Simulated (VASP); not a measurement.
Input of a VASP 6.6.1 run:

The input INCAR:

```
PREC = Accurate ; ENCUT = 520
EDIFF = 1E-6 ; ISMEAR = 0
SIGMA = 0.05 ; LREAL = Auto
LASPH = True ; NELM = 80
ALGO = Normal ; ISIF = 2
LWAVE = False ; LCHARG = False
GGA = CA ; NBANDS = 128
```

Contents of KPOINTS:

```
regular mesh
0
Gamma
  3 3 3
```

Contents of POSCAR:

```
BW16
1.0
    6.3200000000      0.0000000000      0.0000000000
    0.0000000000      6.3200000000      0.0000000000
    0.0000000000      0.0000000000      6.3200000000
W B
16 1
Direct
   -0.0001194256      0.0024552769      0.0093919465
    0.4998873753     -0.0095143129     -0.0024909325
   -0.0001216109      0.4981457632      0.0093792586
   -0.0000923872      0.0024218360      0.5051367755
    0.3033150784      0.2503156841      0.2570862970
    0.4998859996      0.5101372148     -0.0024953101
    0.4998956176     -0.0095166101      0.5170983939
    0.6964657792      0.2502899143      0.2574923650
   -0.0000945785      0.4981823127      0.5051463185
    0.2513825797      0.7503043769      0.2573272803
    0.2514443932      0.2503080386      0.7571726471
    0.4998945786      0.5101298603      0.5170965563
    0.7483975678      0.7502916908      0.2572877058
    0.7483340762      0.2503104501      0.7573747845
    0.2462550723      0.7503085748      0.7573344644
    0.7535370404      0.7503123993      0.7572691993
    0.9998908239      0.2502948302      0.2572813099
```

Potentials or basis: VASP PAW LDA potentials, release 64 (W_sv, B).

The run is started by

```console
$ cat potpaw_LDA.64/W_sv/POTCAR potpaw_LDA.64/B/POTCAR > POTCAR
$ mpirun -np 1 vasp_std > vasp.out
```

**Question.** Predict the pressure.

**Answer.** 6.5 GPa.

**Question.** What does it give for the band gap on the k mesh?

**Answer.** Zero (an odd number of electrons rules out a gap without spin polarisation).

**Question.** What does it give for the largest force?

**Answer.** 0.080 eV/Å.

Stress tensor (GPa, compression positive):
```
15.20  0.00 -0.01
 0.00  2.10  0.00
-0.01  0.00  2.09
```

Caveat: spin-orbit coupling is left out, which moves the levels of the heavy elements.

The LDA single point behind this (17 atoms in its input) took 31 min on one MPI rank of Intel Xeon 8259CL. The host was shared with other jobs, which can slow a run.
